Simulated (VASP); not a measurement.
# MgZrH4 in VASP: notebook, part 2 of 2

VASP 6.6.1. Earlier steps stand in the parts before.

## 4. Single point, PBE

This run uses another cell than the first one, of 12.32 Å³/atom.

The input, INCAR:

```
PREC = Accurate ; ENCUT = 600
EDIFF = 1E-6 ; ISMEAR = 0
SIGMA = 0.15 ; LREAL = F
LASPH = T ; NELM = 120
ALGO = Normal ; ISIF = 2
LWAVE = F ; LCHARG = T
GGA = PE ; LELF = T
LVHAR = T ; NBANDS = 18
GGA_COMPAT = F
```

The input, KPOINTS:

```
Automatic mesh
0
Gamma
  3 3 3
```

The input, POSCAR:

```
MgZrH4
1.0
    0.0000000000      2.7356874787      4.9371513778
    2.7374206807      0.0000000000      4.9371513778
    2.7374206807      2.7356874787      0.0000000000
Mg Zr H
1 1 4
Direct
    0.1827023882      0.1827023882      0.8172976118
    0.6802199436      0.6802199436      0.3197800564
    0.5751367430      0.5751367430      0.9248632570
    0.0751367430      0.0751367430      0.4248632570
    0.2842090511      0.2842090511      0.2157909489
    0.7842090511      0.7842090511      0.7157909489
```

Potentials or basis: VASP PAW PBE potentials, release 64 (Mg, Zr_sv, H).

On the command line:

```console
$ cat potpaw_PBE.64/Mg/POTCAR potpaw_PBE.64/Zr_sv/POTCAR potpaw_PBE.64/H/POTCAR > POTCAR
$ mpirun -np 1 vasp_std > vasp.out
```

OUTCAR:

```text
PREC = Accurate
   ENCUT = 600
   EDIFF = 1E-6
   ISMEAR = 0
   LREAL = F
   LASPH = T
   NELM = 120
   ISIF = 2
   GGA = PE

 ion  position               nearest neighbor table
   1  0.183  0.183  0.817-   5 2.18   5 2.18   6 2.18   6 2.18   4 2.21   4 2.21   3 2.21   3 2.21
                             2 2.74   2 2.74   2 2.74   2 2.74
   2  0.680  0.680  0.320-   5 2.19   5 2.19   6 2.19   6 2.19   3 2.20   3 2.20   4 2.20   4 2.20
                             1 2.74   1 2.74   1 2.74   1 2.74
   3  0.575  0.575  0.925-   2 2.20   2 2.20   1 2.21   1 2.21
   4  0.075  0.075  0.425-   2 2.20   2 2.20   1 2.21   1 2.21
   5  0.284  0.284  0.216-   1 2.18   1 2.18   2 2.19   2 2.19
   6  0.784  0.784  0.716-   1 2.18   1 2.18   2 2.19   2 2.19

  LATTYP: Found a face centered orthorhombic cell.
 ALAT       =     5.4713749574
 B/A-ratio  =     1.0006335526
 C/A-ratio  =     1.8047205378

  Lattice vectors:

 A1 = (   2.7374206807,   0.0000000000,  -4.9371513778)
 A2 = (   0.0000000000,   2.7356874787,  -4.9371513778)
 A3 = (   2.7374206807,   2.7356874787,   0.0000000000)

Analysis of symmetry for initial positions (statically):
=====================================================================
 Subroutine PRICEL returns:
 Original cell was already a primitive cell.

 Routine SETGRP: Setting up the symmetry group for a
 face centered orthorhombic supercell.

 Subroutine GETGRP returns: Found  4 space group operations
 (whereof  4 operations were pure point group operations)
 out of a pool of  8 trial point group operations.

The static configuration has the point symmetry C_2v.

Analysis of symmetry for dynamics (positions and initial velocities):
=====================================================================
 Subroutine PRICEL returns:
 Original cell was already a primitive cell.

 Routine SETGRP: Setting up the symmetry group for a
 face centered orthorhombic supercell.

 Subroutine GETGRP returns: Found  4 space group operations
[... 117 lines left out ...]
  Thomas-Fermi vector in A             =   2.155846
   LORBIT       =      0    0 simple, 1 ext, 2 COOP (PROOUT), +10 PAW based schemes
   GGA     = PE    functional components
   LHFCALC =     F    Hartree Fock is set to
   AEXX    =    0.0000 exact exchange contribution
   IVDW    =     0    specifies the selected vdW correction
   LEPSILON=     F    determine dielectric tensor
   LRPA    =     F    only Hartree local field effects (RPA)
 non-spin polarized calculation
 Gauss-broadening in eV      SIGMA  =   0.15
  energy-cutoff  :      600.00
  volume of cell :       73.95
 maximum number of plane-waves:      2476
 NGX is ok and might be reduce to    48

 number of electron      18.0000000 magnetization

 Free energy of the ion-electron system (eV)
  ---------------------------------------------------
  ext. energy  EPLUGINS =         0.00000000
  ---------------------------------------------------
  free energy    TOTEN  =       -22.97135775 eV

  energy without entropy =      -22.94546980  energy(sigma->0) =      -22.95841378

 E-fermi :   3.2112     XC(G=0):  -8.4478

 val. band max:        2.9857507759   @ k =   0.3333   0.0000   0.0000
 cond. band min:       3.2791366792   @ k =   0.3333   0.0000   0.0000
 fundamental gap:      0.2933859033
 Fermi energy:         3.2111814094

 k-point     1 :       0.0000    0.0000    0.0000
  band No.  band energies     occupation
      1     -46.3079      2.00000
      2     -24.6596      2.00000
      3     -24.2094      2.00000
      4     -24.2094      2.00000
      5      -5.3175      2.00000
      6      -2.2659      2.00000
[... 145 lines left out ...]
      5      -2.8525      2.00000
      6      -1.9144      2.00000
[... 10 lines left out ...]
     17      10.5472      0.00000
     18      10.7848      0.00000

------------------------ aborting loop because EDIFF is reached ----------------------------------------

  FORCE on cell =-STRESS in cart. coord.  units (eV):
  Direction    XX          YY          ZZ          XY          YZ          ZX
  --------------------------------------------------------------------------------------
  -------------------------------------------------------------------------------------
  Total        0.0178379      0.0815032      0.1502287      0.0000000      0.0000000      0.0000000
  in kB        0.3864919      1.7659187      3.2549856      0.0000000      0.0000000      0.0000000
  external PRESSURE =       1.8024654 kB  Pullay stress =       0.0000000 kB

 VOLUME and BASIS-vectors are now :
 -----------------------------------------------------------------------------
  energy-cutoff  :      600.00
  volume of cell :       73.95
      direct lattice vectors                 reciprocal lattice vectors
     0.000000000  2.735687479  4.937151378    -0.182653694  0.182769415  0.101272973
     2.737420681  0.000000000  4.937151378     0.182653694 -0.182769415  0.101272973
     2.737420681  2.735687479  0.000000000     0.182653694  0.182769415 -0.101272973

 POSITION                                       TOTAL-FORCE (eV/Angst)
 -----------------------------------------------------------------------------------
      2.73742      2.73569      1.80406         0.000000      0.000000     -0.045656
      2.73742      2.73569      6.71670         0.000000      0.000000     -0.079937
      4.10613      4.10353      5.67907         0.000000      0.000000      0.030349
      1.36871      1.36784      0.74192         0.000000      0.000000      0.030349
      1.36871      1.36784      2.80637         0.000000      0.000000      0.032448
      4.10613      4.10353      7.74352         0.000000     -0.000000      0.032448
 -----------------------------------------------------------------------------------
    total drift:                               -0.000000     -0.000000      0.000051

  FREE ENERGIE OF THE ION-ELECTRON SYSTEM (eV)
  ---------------------------------------------------
  free  energy   TOTEN  =       -22.9713577532 eV

  energy  without entropy=      -22.9454697979  energy(sigma->0) =      -22.95841378
```

stdout:

```text
POSCAR found type information on POSCAR MgZrH
 POSCAR found :  3 types and       6 ions
 scaLAPACK will be used
 LDA part: xc-table for (Slater+PW92), standard interpolation
 POSCAR, INCAR and KPOINTS ok, starting setup
 FFT: planning ... GRIDC
 FFT: planning ... GRID_SOFT
 FFT: planning ... GRID
 WAVECAR not read
 entering main loop
```

It took 26 s on 1 thread of Intel Xeon 8481C, shared host; peak memory 0.25 GiB.

What came out:

```yaml
Free_energy: -22.9714 eV
Pressure: 0.2 GPa
Largest_force: 0.080 eV/Å
Band_gap_on_the_k_mesh: zero (bands 9 and 10 overlap by 0.10 eV)
```

Forces on the atoms (eV/Å):
```
Mg   0.000  0.000 -0.046
Zr   0.000  0.000 -0.080
H    0.000  0.000  0.030
H    0.000  0.000  0.030
H    0.000  0.000  0.032
H    0.000  0.000  0.032
```

Stress tensor (GPa, compression positive):
```
0.04 0.00 0.00
0.00 0.18 0.00
0.00 0.00 0.33
```

Levels at points of the mesh, in eV from the Fermi level:
```
           k point  band 7  band 8  band 9  band 10  band 11  band 12
(0.00, 0.00, 0.00)   -3.67   -0.88   -0.86     0.56     0.56     0.92
```

Caveat: the k points lie up to 0.58 Å⁻¹ apart.

## 5. The runs side by side

| task | cell | gap on the mesh (eV) | pressure (GPa) | largest force (eV/Å) |
| --- | --- | --- | --- | --- |
| single point | a = 4.234 Å, angles 115.7, 115.7, 97.7°, 6 atoms, atomic positions A | none | -0.2 | - |
| relaxation of cell and atoms | relaxed from a = 4.657 Å, angles 109.8, 109.8, 108.7°, 6 atoms, atomic positions B | none | -0.7 | 0.02 |
| single point | a = 5.644, b = 5.645, c = 3.870 Å, angles 69.9, 70.0, 40.1°, 6 atoms, atomic positions C | none | 0.2 | 0.08 |

Alike in all rows: level PBE; potentials or basis VASP PAW PBE potentials, release 64 (Mg, Zr_sv, H); no spin polarisation; k mesh 3 × 3 × 3; cutoff (eV) 600; smearing gaussian 0.15 eV.

Caveats: all runs use coarse meshes.

Total energies depend on the potentials used, so only differences within one code and one set of settings carry meaning.

The gap in the log of VASP goes by the Fermi energy; the results here count the filled bands.